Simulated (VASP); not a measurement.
# V (Im-3m) in VASP: a series of runs, part 3 of 3

VASP 6.6.1.

**5. Electric field gradients, PBE, collinear spin, ferromagnetic start**

This run uses another cell than the first one, of 13.47 Å³/atom.

File INCAR:

```
PREC = Accurate
ENCUT = 520
EDIFF = 1E-8
ISMEAR = -1
SIGMA = 0.05
LREAL = False
LASPH = True
NELM = 150
ALGO = Normal
ISIF = 2
LWAVE = False
LCHARG = False
ISPIN = 2
MAGMOM = 1.5
LORBIT = 11
LMAXMIX = 4
GGA = PE
LEFG = True
NBANDS = 16
```

File KPOINTS:

```
Automatic mesh
0
Gamma
  16 16 16
```

File POSCAR:

```
V
1.0
   -1.4988666745      1.4988666745      1.4988666745
    1.4988666745     -1.4988666745      1.4988666745
    1.4988666745      1.4988666745     -1.4988666745
V
1
Direct
    0.0000000000      0.0000000000      0.0000000000
```

Potentials or basis: VASP PAW PBE potentials, release 64 (V_sv).

On the command line:

```bash
$ cat potpaw_PBE.64/V_sv/POTCAR > POTCAR
$ mpirun -np 1 vasp_std > vasp.out
```

OUTCAR:

```text
PREC = Accurate
   ENCUT = 520
   EDIFF = 1E-8
   ISMEAR = -1
   LREAL = False
   LASPH = True
   NELM = 150
   ISIF = 2
   ISPIN = 2
   LORBIT = 11
   GGA = PE

 ion  position               nearest neighbor table
   1  0.000  0.000  0.000-

  LATTYP: Found a body centered cubic cell.
 ALAT       =     2.9977333490

  Lattice vectors:

 A1 = (  -1.4988666745,   1.4988666745,   1.4988666745)
 A2 = (   1.4988666745,  -1.4988666745,   1.4988666745)
 A3 = (   1.4988666745,   1.4988666745,  -1.4988666745)

Analysis of symmetry for initial positions (statically):
=====================================================================
 Subroutine PRICEL returns:
 Original cell was already a primitive cell.

 Routine SETGRP: Setting up the symmetry group for a
 body centered cubic supercell.

 Subroutine GETGRP returns: Found 48 space group operations
 (whereof 48 operations were pure point group operations)
 out of a pool of 48 trial point group operations.

The static configuration has the point symmetry O_h .

Analysis of symmetry for dynamics (positions and initial velocities):
=====================================================================
 Subroutine PRICEL returns:
 Original cell was already a primitive cell.

 Routine SETGRP: Setting up the symmetry group for a
 body centered cubic supercell.

 Subroutine GETGRP returns: Found 48 space group operations
[... 631 lines left out ...]
 spin component 2

 k-point     1 :       0.0000    0.0000    0.0000
  band No.  band energies     occupation
      1     -54.0181      1.00000
      2     -27.3186      1.00000
      3     -27.3186      1.00000
      4     -27.3186      1.00000
      5       3.1205      1.00000
      6      10.1154      0.00029
[... 435 lines left out ...]
      5       7.0337      1.00000
      6       8.7431      1.00000
[... 8 lines left out ...]
     15      36.9102      0.00000
     16      40.7411      0.00000

 [... further k-points ...]

------------------------ aborting loop because EDIFF is reached ----------------------------------------

  FORCE on cell =-STRESS in cart. coord.  units (eV):
  Direction    XX          YY          ZZ          XY          YZ          ZX
  --------------------------------------------------------------------------------------
  -------------------------------------------------------------------------------------
  Total        0.0221272      0.0221272      0.0221272      0.0000000     -0.0000000      0.0000000
  in kB        2.6320126      2.6320126      2.6320126      0.0000000     -0.0000000      0.0000000
  external PRESSURE =       2.6320126 kB  Pullay stress =       0.0000000 kB

 VOLUME and BASIS-vectors are now :
 -----------------------------------------------------------------------------
  energy-cutoff  :      520.00
  volume of cell :       13.47
      direct lattice vectors                 reciprocal lattice vectors
    -1.498866675  1.498866675  1.498866675     0.000000000  0.333585374  0.333585374
     1.498866675 -1.498866675  1.498866675     0.333585374  0.000000000  0.333585374
     1.498866675  1.498866675 -1.498866675     0.333585374  0.333585374  0.000000000

 POSITION                                       TOTAL-FORCE (eV/Angst)
 -----------------------------------------------------------------------------------
      0.00000      0.00000      0.00000        -0.000000      0.000000      0.000000
 -----------------------------------------------------------------------------------
    total drift:                                0.000000     -0.000000      0.000000

  FREE ENERGIE OF THE ION-ELECTRON SYSTEM (eV)
  ---------------------------------------------------
  free  energy   TOTEN  =        -8.9969230747 eV

  energy  without entropy=       -8.9804001346  energy(sigma->0) =       -8.98866160

 Electric field gradients (V/A^2)
---------------------------------------------------------------------
 ion       V_xx      V_yy      V_zz      V_xy      V_xz      V_yz
---------------------------------------------------------------------
   1      -0.000    -0.000    -0.000     0.003     0.003     0.003
---------------------------------------------------------------------

 Electric field gradients after diagonalization (V/A^2)
 (convention: |V_zz| > |V_xx| > |V_yy|)
----------------------------------------------------------------------
 ion       V_xx      V_yy      V_zz     asymmetry (V_yy - V_xx)/ V_zz
----------------------------------------------------------------------
   1      -0.003    -0.003     0.005       0.000
----------------------------------------------------------------------

           NMR quadrupolar parameters

 Cq : quadrupolar parameter    Cq=e*Q*V_zz/h
 eta: asymmetry parameters     (V_yy - V_xx)/ V_zz
 Q  : nuclear electric quadrupole moment in mb (millibarn)
----------------------------------------------------------------------
 ion       Cq(MHz)       eta       Q (mb)
----------------------------------------------------------------------
   1       0.000       0.000       1.000
----------------------------------------------------------------------

 total charge

# of ion       s       p       d       tot
------------------------------------------
    1        2.341   6.223   3.086  11.650

 magnetization (x)

# of ion       s       p       d       tot
------------------------------------------
    1        0.000   0.000   0.000   0.000
```

stdout:

```text
POSCAR found type information on POSCAR V
 POSCAR found :  1 types and       1 ions
 scaLAPACK will be used
 LDA part: xc-table for (Slater+PW92), standard interpolation
 POSCAR, INCAR and KPOINTS ok, starting setup
 FFT: planning ... GRIDC
 FFT: planning ... GRID_SOFT
 FFT: planning ... GRID
 WAVECAR not read
 entering main loop
ion   1
```

It took 51 s on 1 thread of AMD EPYC 7R13, shared host; peak memory 0.16 GiB.

What came out:

| Quantity | Value |
| --- | --- |
| Free energy | -8.9969 eV |
| Pressure | 0.3 GPa |
| Net moment | 0.00 μB per cell |
| Largest electric field gradient by atom | under 0.05 V/Å² on every atom |
| Valence electrons inside the program's atomic spheres | V 11.65 |

Levels at points of the mesh, in eV from the Fermi level:
Spin up:
```csv
k point,band 3,band 4,band 5,band 6,band 7,band 8,band 9,band 10
"(0.00, 0.00, 0.00)",-37.03,-37.03,-6.59,0.41,0.41,0.41,2.42,2.42
"(0.50, 0.00, 0.00)",-37.31,-37.03,-3.17,-1.13,1.64,2.42,2.78,4.11
"(0.50, 0.50, 0.50)",-37.64,-37.64,-2.99,-2.99,3.72,3.72,3.72,10.20
```
Spin down:
| k point | band 3 | band 4 | band 5 | band 6 | band 7 | band 8 | band 9 | band 10 |
| --- | --- | --- | --- | --- | --- | --- | --- | --- |
| (0.00, 0.00, 0.00) | -37.03 | -37.03 | -6.59 | 0.41 | 0.41 | 0.41 | 2.42 | 2.42 |
| (0.50, 0.00, 0.00) | -37.31 | -37.03 | -3.17 | -1.13 | 1.64 | 2.42 | 2.78 | 4.11 |
| (0.50, 0.50, 0.50) | -37.64 | -37.64 | -2.99 | -2.99 | 3.72 | 3.72 | 3.72 | 10.20 |

Caveat: the moments typed at the start vanished in this run.

**6. Summary**

| cell | gap on the mesh (eV) | pressure (GPa) | moment (μB) |
| --- | --- | --- | --- |
| a = 2.544 Å, angles 109.5°, 1 atom | none | 12.7 | 0.00 |
| a = 2.570 Å, angles 109.5°, 1 atom | none | 6.1 | 0.00 |
| a = 2.596 Å, angles 109.5°, 1 atom | none | 0.3 | 0.00 |

Alike in all rows: task electric field gradients; level PBE; potentials or basis VASP PAW PBE potentials, release 64 (V_sv); spin collinear, ferromagnetic start; k mesh 16 × 16 × 16; cutoff (eV) 520; smearing fermi-dirac 0.05 eV.

Caveats: the moments typed at the start vanished in this run; the cell stands under pressure (at least some runs).

Total energies depend on the potentials used, so only differences within one code and one set of settings carry meaning.
